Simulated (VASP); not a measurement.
Here is a VASP 6.6.1 calculation.

INCAR

```
PREC = Accurate
ENCUT = 520
EDIFF = 1E-6
ISMEAR = 0
SIGMA = 0.1
LREAL = F
LASPH = T
NELM = 60
ALGO = Normal
ISIF = 2
LWAVE = F
LCHARG = T
GGA = PE
LELF = T
LVHAR = T
NBANDS = 20
```

The input KPOINTS:

```
Automatic mesh
0
Gamma
  6 4 4
```

Contents of POSCAR:

```
TaC3
1.0
    3.1511780102      0.3307222175     -0.6986318428
   -0.3054294926      2.7656572954     -0.0675909130
   -0.6665036723      0.0362008971      4.4757963116
Ta C
1 3
Direct
    0.0815220740      0.7409020448      0.4674507871
    0.5513492178      0.2409410420      0.4052830063
    0.8154392324      0.7409258251      0.9354721625
    0.7341145657      0.2409317837      0.7715418428
```

Potentials or basis: VASP PAW PBE potentials, release 64 (Ta_pv, C).

Launch:

```sh
$ cat potpaw_PBE.64/Ta_pv/POTCAR potpaw_PBE.64/C/POTCAR > POTCAR
$ mpirun -np 1 vasp_std > vasp.out
```

Question: Estimate the band gap on the k mesh.

Answer: Zero (an odd number of electrons rules out a gap without spin polarisation).

Question: Predict the pressure.

Answer: 0.7 GPa.

Question: Predict the largest force.

Answer: 0.052 eV/Å.

Stress tensor (GPa, compression positive):
```
 0.82  0.01 -0.20
 0.01  0.77 -0.04
-0.20 -0.04  0.53
```

Caveat: the k points lie up to 0.56 Å⁻¹ apart, too coarse for converged energies and pressures of a metal; spin-orbit coupling is left out, which moves the levels of the heavy elements; an odd number of electrons without spin polarisation forces a metal; a magnetic or distorted state may lie lower.

Run time: the PBE single point behind this (4 atoms in its input) took 46 s of wall time on one MPI rank of Intel Xeon Platinum 8259CL (Skylake/Cascade Lake). The host was shared with other jobs.
